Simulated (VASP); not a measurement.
P: relaxation of cell and atoms with PBEsol

Crystal: P.

```
P
1.0
    -1.16682    1.16682    1.16682
     1.16682   -1.16682    1.16682
     1.16682    1.16682   -1.16682
P
1
Direct
  0.00000 0.00000 0.00000
```

This isn't the form of P at room conditions, which is orthorhombic.

| Item | Value |
| --- | --- |
| Program | VASP 6.6.1 |
| Task | relaxation of cell and atoms |
| Functional | PBEsol |
| Potentials or basis | VASP PAW PBE potentials, release 64 (P) |
| Cutoff | 500 eV |
| k mesh | 24 × 24 × 24 |
| Occupations | gaussian, width 0.1 eV |
| Spin | no spin polarisation |
| Target pressure | 400 GPa |
| Dipole correction | no |
| Further INCAR settings | ALGO = Normal; EDIFF = 1e-07; IBRION = 2; EDIFFG = -0.004; NSW = 70; ISIF = 3 |

* Relaxed volume: 6.34 Å³/atom
* Relaxed cell: a = 2.020 Å, b = 2.020 Å, c = 2.020 Å, α = 109.47°, β = 109.47°, γ = 109.47°
* Space group after relaxing (to 0.1 Å): Im-3m (No. 229)
* Energy change on relaxing (the run minimises the enthalpy): +24.5 meV/atom
* Ionic steps: 3
* Pressure after relaxing: 400.0 GPa
* Band gap on the k mesh: zero (an odd number of electrons rules out a gap without spin polarisation)

Step by step:
| step | energy change (eV) | largest force (eV/Å) | pressure (GPa) | volume (Å³) |
| --- | --- | --- | --- | --- |
| 1 | 0.0000 | 0.0000 | 397.93 | 6.35 |
| 2 | 0.1908 | 0.0000 | 414.12 | 6.28 |
| 3 | 0.0245 | 0.0000 | 400.00 | 6.34 |

Final structure:
```yaml
crystal:
  lattice:
    - [-1.16622, 1.16622, 1.16622]
    - [1.16622, -1.16622, 1.16622]
    - [1.16622, 1.16622, -1.16622]
  atoms:
    - { symbol: P, position: [0.00000, 0.00000, 0.00000] }
```

Levels at points of the mesh, in eV from the Fermi level:
```csv
k point,band 1,band 2,band 3,band 4,band 5,band 6
"(0.00, 0.00, 0.00)",-27.81,14.90,14.90,14.90,20.04,20.04
"(0.50, 0.00, 0.00)",-16.13,-14.12,5.95,7.38,10.81,14.01
"(0.50, 0.50, 0.50)",-4.53,-4.53,-4.53,-3.39,-3.39,6.59
```

It took 12 s on 1 thread of Intel Xeon 8481C (shared host), peak memory 0.12 GiB.

Caveat: the cell is relaxed towards a set pressure, so the run minimises the enthalpy, not the energy; the PAW data sets were made with another functional, which shifts forces and pressure a little; an odd number of electrons without spin polarisation forces a metal; a magnetic or distorted state may lie lower.
